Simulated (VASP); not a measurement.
# KF (P-6m2) in VASP: further runs, part 3 of 3

VASP 6.6.1.

## (4) Relaxation of cell and atoms, PBE

INCAR

```
SYSTEM = KF
  PREC = Accurate
  ENCUT = 600
  EDIFF = 1E-7
  ISMEAR = 0
  SIGMA = 0.01
  LREAL = .FALSE.
  LASPH = .TRUE.
  NELM = 120
  ALGO = Normal
  ISIF = 3
  LWAVE = .FALSE.
  LCHARG = .FALSE.
  GGA = PE
  IBRION = 2
  NSW = 80
  EDIFFG = -0.001
  GGA_COMPAT = .FALSE.
  NELMIN = 4
```

KPOINTS

```
Automatic mesh
0
G
  6 6 8
  0 0 0
```

POSCAR

```
KF
1.0
    3.6932396426      0.0000000000      0.0000000000
   -1.8466198213      3.1984393528      0.0000000000
    0.0000000000      0.0000000000      3.3620959823
K F
1 1
Direct
    0.0000000000      0.0000000000      0.5000000000
    0.6666666667      0.3333333333      0.0000000000
```

Potentials or basis: VASP PAW PBE potentials, release 64 (K_sv, F).

The run is started by

```bash
$ cat potpaw_PBE.64/K_sv/POTCAR potpaw_PBE.64/F/POTCAR > POTCAR
$ mpirun -np 1 vasp_std > vasp.out
```

OUTCAR:

```text
SYSTEM = KF
   PREC = Accurate
   ENCUT = 600
   EDIFF = 1E-7
   ISMEAR = 0
   LREAL = .FALSE.
   LASPH = .TRUE.
   NELM = 120
   ISIF = 3
   GGA = PE
   IBRION = 2
   NSW = 80
   EDIFFG = -0.001
   NELMIN = 4

 ion  position               nearest neighbor table
   1  0.000  0.000  0.500-   2 2.72   2 2.72   2 2.72   2 2.72   2 2.72   2 2.72
   2  0.667  0.333  0.000-   1 2.72   1 2.72   1 2.72   1 2.72   1 2.72   1 2.72

  LATTYP: Found a hexagonal cell.
 ALAT       =     3.6932396426
 C/A-ratio  =     0.9103378897

  Lattice vectors:

 A1 = (   3.6932396426,   0.0000000000,   0.0000000000)
 A2 = (  -1.8466198213,   3.1984393528,   0.0000000000)
 A3 = (   0.0000000000,   0.0000000000,   3.3620959823)

Analysis of symmetry for initial positions (statically):
=====================================================================
 Subroutine PRICEL returns:
 Original cell was already a primitive cell.

 Routine SETGRP: Setting up the symmetry group for a
 hexagonal supercell.

 Subroutine GETGRP returns: Found 12 space group operations
 (whereof 12 operations were pure point group operations)
 out of a pool of 24 trial point group operations.

The static configuration has the point symmetry D_3h.

Analysis of symmetry for dynamics (positions and initial velocities):
=====================================================================
 Subroutine PRICEL returns:
 Original cell was already a primitive cell.

 Routine SETGRP: Setting up the symmetry group for a
 hexagonal supercell.

 Subroutine GETGRP returns: Found 12 space group operations
 (whereof 12 operations were pure point group operations)
 out of a pool of 24 trial point group operations.

The dynamic configuration has the point symmetry D_3h.

 Subroutine INISYM returns: Found 12 space group operations
 (whereof 12 operations are pure point group operations),
 and found     1 'primitive' translations

----------------------------------------------------------------------------------------

                                     Primitive cell

  volume of cell :      39.7151

  direct lattice vectors                    reciprocal lattice vectors
     3.693239643  0.000000000  0.000000000     0.270764991  0.156326241  0.000000000
    -1.846619821  3.198439353  0.000000000     0.000000000  0.312652481  0.000000000
     0.000000000  0.000000000  3.362095982     0.000000000  0.000000000  0.297433507

  length of vectors
     3.693239643  3.693239643  3.362095982     0.312652481  0.312652481  0.297433507

  position of ions in fractional coordinates (direct lattice)
     0.000000000  0.000000000  0.500000000
     0.666666667  0.333333333  0.000000000

  ion indices of the primitive-cell ions
   primitive index   ion index
                 1           1
                 2           2

----------------------------------------------------------------------------------------

 KPOINTS: Automatic mesh

Automatic generation of k-mesh.
 Grid dimensions read from file:
 generate k-points for:    6    6    8

 Generating k-lattice:

  Cartesian coordinates                     Fractional coordinates (reciprocal lattice)
     0.045127499  0.026054373  0.000000000     0.166666667  0.000000000  0.000000000
[... 53 lines left out ...]
   ISPIN  =      1    spin polarized calculation?
   LNONCOLLINEAR =      F non collinear calculations
   LSORBIT =      F    spin-orbit coupling
   LASPH  =      T    aspherical Exc in radial PAW
   ENCUT  =  600.0 eV  44.10 Ry    6.64 a.u.   7.38  7.38  6.71*2*pi/ulx,y,z
   NELM   =    120;   NELMIN=  4; NELMDL= -5     # of ELM steps
   EDIFF  = 0.1E-06   stopping-criterion for ELM
   LREAL  =      F    real-space projection
   EDIFFG = -.1E-02   stopping-criterion for IOM
   NSW    =     80    number of steps for IOM
   IBRION =      2    ionic relax: 0-MD 1-quasi-New 2-CG
   NFREE  =      1    steps in history (QN), initial steepest desc. (CG)
   ISIF   =      3    stress and relaxation
   ISYM   =      2    0-nonsym 1-usesym 2-fastsym
   POTIM  = 0.5000    time-step for ionic-motion
   TEBEG  =    0.0;   TEEND  =   0.0 temperature during run
   PSTRESS=    0.0 pullay stress
   NELECT =      16.0000    total number of electrons
   NUPDOWN=      -1.0000    fix difference up-down
   EMIN   =  10.00;   EMAX   =-10.00  energy-range for DOS
   EFERMI =   0.00;   METHOD = LEGACY
   ISMEAR =     0;   SIGMA  =   0.01  broadening in eV -4-tet -1-fermi 0-gaus
   EFERMI_NEDOS =   21; number of points for ismear=-14 and -15
   IALGO  =     38    algorithm
   IMIX   =      4    mixing-type and parameters
     AMIX     =   0.40;   BMIX     =  1.00
     AMIX_MAG =   1.60;   BMIX_MAG =  1.00
  volume/ion in A,a.u.               =      19.86       134.01
  Fermi-wavevector in a.u.,A,eV,Ry     =   1.209102  2.284871 19.890731  1.461928
  Thomas-Fermi vector in A             =   2.344690
   LORBIT       =      0    0 simple, 1 ext, 2 COOP (PROOUT), +10 PAW based schemes
   GGA     = PE    functional components
   LHFCALC =     F    Hartree Fock is set to
   AEXX    =    0.0000 exact exchange contribution
   IVDW    =     0    specifies the selected vdW correction
   LEPSILON=     F    determine dielectric tensor
   LRPA    =     F    only Hartree local field effects (RPA)
 conjugate gradient relaxation of ions
 non-spin polarized calculation
 Gauss-broadening in eV      SIGMA  =   0.01
  energy-cutoff  :      600.00
  volume of cell :       39.72
 maximum number of plane-waves:      1346
 NGX is ok and might be reduce to    30

--------------------------------------- Ionic step        1  -------------------------------------------

 number of electron      16.0000000 magnetization

 Free energy of the ion-electron system (eV)
  ---------------------------------------------------
  ext. energy  EPLUGINS =         0.00000000
  ---------------------------------------------------
  free energy    TOTEN  =        -8.17653104 eV

  energy without entropy =       -8.17653104  energy(sigma->0) =       -8.17653104

------------------------ aborting loop because EDIFF is reached ----------------------------------------

  FORCE on cell =-STRESS in cart. coord.  units (eV):
  Direction    XX          YY          ZZ          XY          YZ          ZX
  --------------------------------------------------------------------------------------
  -------------------------------------------------------------------------------------
  Total       -0.0141100     -0.0141100     -0.0016747      0.0000000      0.0000000      0.0000000
  in kB       -0.5692218     -0.5692218     -0.0675602      0.0000000      0.0000000      0.0000000
  external PRESSURE =      -0.4020013 kB  Pullay stress =       0.0000000 kB
[... 275 lines left out ...]
--------------------------------------- Ionic step        9  -------------------------------------------

 number of electron      16.0000000 magnetization

 Free energy of the ion-electron system (eV)
  ---------------------------------------------------
  ext. energy  EPLUGINS =         0.00000000
  ---------------------------------------------------
  free energy    TOTEN  =        -8.17653946 eV

  energy without entropy =       -8.17653946  energy(sigma->0) =       -8.17653946

 E-fermi :  -2.5872     XC(G=0):  -8.2412

 val. band max:       -2.6768829272   @ k =   0.0000   0.0000   0.0000
 cond. band min:       2.9622412090   @ k =   0.0000   0.0000   0.0000
 fundamental gap:      5.6391241362
 Fermi energy:        -2.5872086090

 k-point     1 :       0.0000    0.0000    0.0000
  band No.  band energies     occupation
      1     -29.3204      2.00000
      2     -21.4528      2.00000
      3     -12.5871      2.00000
      4     -12.5871      2.00000
      5     -12.4594      2.00000
      6      -2.8963      2.00000
      7      -2.8963      2.00000
      8      -2.6769      2.00000
      9       2.9622      0.00000
     10       6.1039      0.00000
     11       8.5183      0.00000
     12       8.5183      0.00000
[... 331 lines left out ...]
 k-point    24 :       0.3333   -0.0000    0.3750
  band No.  band energies     occupation
      1     -29.1934      2.00000
      2     -21.4542      2.00000
      3     -12.9511      2.00000
      4     -12.8555      2.00000
      5     -12.5937      2.00000
      6      -3.3250      2.00000
      7      -3.0691      2.00000
      8      -2.9908      2.00000
      9       5.8161      0.00000
     10       7.0769      0.00000
     11       9.0303      0.00000
     12       9.3686      0.00000

 [... further k-points ...]

------------------------ aborting loop because EDIFF is reached ----------------------------------------

  FORCE on cell =-STRESS in cart. coord.  units (eV):
  Direction    XX          YY          ZZ          XY          YZ          ZX
  --------------------------------------------------------------------------------------
  -------------------------------------------------------------------------------------
  Total        0.0009959      0.0009959      0.0003717      0.0000000      0.0000000      0.0000000
  in kB        0.0402284      0.0402284      0.0150143      0.0000000      0.0000000      0.0000000
  external PRESSURE =       0.0318237 kB  Pullay stress =       0.0000000 kB
[... 17 lines left out ...]
  FREE ENERGIE OF THE ION-ELECTRON SYSTEM (eV)
  ---------------------------------------------------
  free  energy   TOTEN  =        -8.1765394561 eV

  energy  without entropy=       -8.1765394561  energy(sigma->0) =       -8.17653946

 reached required accuracy - stopping structural energy minimisation
```

OSZICAR:

```text
N       E                     dE             d eps       ncg     rms          rms(c)
DAV:   1     0.123864401880E+03    0.12386E+03   -0.89511E+03   848   0.138E+03
DAV:   2    -0.417573353929E+01   -0.12804E+03   -0.11859E+03  1076   0.348E+02
DAV:   3    -0.924991681566E+01   -0.50742E+01   -0.50490E+01  1152   0.675E+01
[... 67 lines left out ...]
DAV:   1    -0.817654144047E+01   -0.20407E-05   -0.15404E-04   848   0.130E-01    0.105E-02
DAV:   2    -0.817654015067E+01    0.12898E-05   -0.27914E-06   968   0.164E-02    0.543E-03
DAV:   3    -0.817653963713E+01    0.51355E-06   -0.44339E-07  1044   0.768E-03    0.221E-03
DAV:   4    -0.817653952938E+01    0.10775E-06   -0.10481E-07   616   0.344E-03    0.976E-04
DAV:   5    -0.817653945609E+01    0.73289E-07   -0.22307E-08   448   0.166E-03
   9 F= -.81765395E+01 E0= -.81765395E+01  d E =-.740335E-06
```

Run time: 86 s. Hardware: 1 thread of AMD EPYC 7R43 (Zen 3), shared host; peak memory 0.15 GiB.

What came out:

```yaml
Free_energy: -8.1765 eV
Relaxed_volume: 19.83 Å³/atom
Relaxed_cell: a = 3.690 Å, b = 3.690 Å, c = 3.363 Å, α = 90.00°, β = 90.00°, γ = 120.00°
Space_group_after_relaxing_to_0.1_Å: P-6m2 (No. 187)
Energy_gained_by_relaxing: 0.0 meV/atom
Ionic_steps: 9
Pressure_after_relaxing: 0.0 GPa
Band_gap_on_the_k_mesh: 5.64 eV
```

Final structure:
```cif
data_structure
_symmetry_space_group_name_H-M 'P 1'
_symmetry_Int_Tables_number 1
_cell_length_a 3.6904
_cell_length_b 3.6904
_cell_length_c 3.3629
_cell_angle_alpha 90.000
_cell_angle_beta 90.000
_cell_angle_gamma 120.000
_cell_volume 39.66
loop_
_atom_site_label
_atom_site_type_symbol
_atom_site_fract_x
_atom_site_fract_y
_atom_site_fract_z
_atom_site_occupancy
K1 K 0.00000 0.00000 0.50000 1
F1 F 0.66667 0.33333 0.00000 1
```

Levels at points of the mesh, in eV from the valence-band top:
```
           k point  band 5  band 6  band 7  band 8  band 9  band 10  band 11  band 12
(0.00, 0.00, 0.00)   -9.78   -0.22   -0.22    0.00    5.64     8.78    11.20    11.20
(0.50, 0.00, 0.00)   -9.70   -0.80   -0.17   -0.16    8.03     9.62    10.57    12.53
(0.00, 0.00, 0.50)   -9.82   -0.98   -0.19   -0.19    8.57     9.93    10.97    10.97
(0.50, 0.00, 0.50)   -9.93   -0.60   -0.47   -0.38    9.04     9.17    12.04    13.28
```

## (5) Summary

| task | level | cell | cutoff (eV) | smearing | gap on the mesh (eV) | pressure (GPa) |
| --- | --- | --- | --- | --- | --- | --- |
| single point | PBE | a = 3.693, b = 3.693, c = 3.362 Å, angles 90.0, 90.0, 120.0°, 2 atoms | 600 | gaussian 0.01 eV | 5.63 | 0.0 |
| single point | r2SCAN | a = 3.693, b = 3.693, c = 3.362 Å, angles 90.0, 90.0, 120.0°, 2 atoms | 660 | gaussian 0.02 eV | 6.33 | -2.0 |
| relaxation of cell and atoms | PBE | relaxed from a = 3.693, b = 3.693, c = 3.362 Å, angles 90.0, 90.0, 120.0°, 2 atoms | 600 | gaussian 0.01 eV | 5.64 | 0.0 |

Alike in all rows: potentials or basis VASP PAW PBE potentials, release 64 (K_sv, F); no spin polarisation; k mesh 6 × 6 × 8.

Caveats: the PAW data sets were made with another functional, which shifts forces and pressure a little (at least some runs).

Absolute energies hang on the potentials; compare differences alone.
